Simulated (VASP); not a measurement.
Set up this calculation in VASP 6.6.1, as the native input.

```yaml
Task: single point
Functional: PBEsol
Potentials_or_basis: VASP PAW PBE potentials, release 64 (Pd, Co, O)
Cutoff: 520 eV
k_mesh: 11 × 11 × 11
Occupations: fermi-dirac, width 0.05 eV
Spin: no spin polarisation
Dipole_correction: no
Further_INCAR_settings: ALGO = Normal; EDIFF = 1e-06; NBANDS = 24
```

The structure of CoPdO2 lies in POSCAR:

```
CoPdO2
1.0
    1.4316899074      0.8265865534      5.9577715763
   -1.4316899074      0.8265865534      5.9577715763
    0.0000000000     -1.6531731068      5.9577715763
Pd Co O
1 1 2
Direct
    0.0000000000      0.0000000000      0.0000000000
    0.5000000000      0.5000000000      0.5000000000
    0.1124760000      0.1124760000      0.1124760000
    0.8875240000      0.8875240000      0.8875240000
```

One way to write it, as run:

INCAR

```
SYSTEM = CoPdO2
  ALGO = Normal
  EDIFF = 1E-6
  ENCUT = 520
  GGA = PS
  ISIF = 2
  ISMEAR = -1
  LASPH = .TRUE.
  LCHARG = .TRUE.
  LELF = .TRUE.
  LREAL = .FALSE.
  LVHAR = .TRUE.
  LWAVE = .FALSE.
  NBANDS = 24
  NELM = 100
  PREC = Accurate
  SIGMA = 0.05
```

KPOINTS

```
k-points
0
G
  11 11 11
  0 0 0
```

Potentials or basis: VASP PAW PBE potentials, release 64 (Pd, Co, O).

Command:

```sh
$ cat potpaw_PBE.64/Pd/POTCAR potpaw_PBE.64/Co/POTCAR potpaw_PBE.64/O/POTCAR > POTCAR
$ mpirun -np 1 vasp_std > vasp.out
```

It gave:

```
Pressure      : -10.8 GPa
Largest force : 0.194 eV/Å
```

Caveat: the PAW data sets were made with another functional, which shifts forces and pressure a little; an odd number of electrons without spin polarisation forces a metal; a magnetic or distorted state may lie lower; the run has no spin polarisation.

Wall time 21 min on 1 thread of AMD EPYC 7R13 (shared host), peak memory 0.4 GiB.
